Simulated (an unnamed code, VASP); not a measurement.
One calculation of In, two programs

Contents of INCAR:

```
ALGO = Normal
EDIFF = 1E-6
ENCUT = 520
ISIF = 2
ISMEAR = -1
LASPH = True
LCHARG = False
LREAL = False
LWAVE = False
NBANDS = 12
NELM = 100
PREC = Accurate
SIGMA = 0.1
```

File KPOINTS:

```
k-points
0
Gamma
  13 13 13
```

File POSCAR:

```
In
1.0
    0.0000000000      2.3376604972      2.3376604972
    2.3376604972      0.0000000000      2.3376604972
    2.3376604972      2.3376604972      0.0000000000
In
1
Direct
    0.0000000000      0.0000000000      0.0000000000
```

Input for the unnamed code:

```yaml
crystal:
  lattice:
    - [0.0, 2.3376604972, 2.3376604972]
    - [2.3376604972, 0.0, 2.3376604972]
    - [2.3376604972, 2.3376604972, 0.0]
  atoms:
    - { symbol: In, position: [0.0, 0.0, 0.0] }
hamiltonian:
  xc: lda
  pseudopotentials:
    kind: paw
    paw:
      In: "pseudopotentials/In.paw"
basis:
  ecutwfc: 420
  fft_grid_basis: typed
kpoints:
  mp_grid: { grid: [13, 13, 13], shift: [0, 0, 0] }
magnetization:
  spin_polarized: false
scf:
  occupations: { method: fermi_dirac, width: 0.1 }
  lower_state_search: "off"
output:
  stress: true
  write_density: true
  write_potential: true
  elf: true
  volumetric_format: npy
```

Alike in both runs: task single point; functional LDA; k mesh 13 × 13 × 13; occupations fermi-dirac, width 0.1 eV; no spin polarisation.

|  | VASP | unnamed code |
| --- | --- | --- |
| version | VASP 6.6.1 | unnamed code |
| potentials or method | VASP PAW LDA potentials, release 64 (In_d), cutoff 520 eV | plane waves (420 eV) with PAW, scalar-relativistic |
| valence electrons in the cell | 13 | 13 |

VASP gave:

- pressure (GPa): -1.6

Task: What did the unnamed code give for the same quantities?

Result: Pressure (GPa): -1.7.

LDA's correlation is that of Perdew and Zunger in VASP and of Perdew and Wang (1992) in the unnamed code.
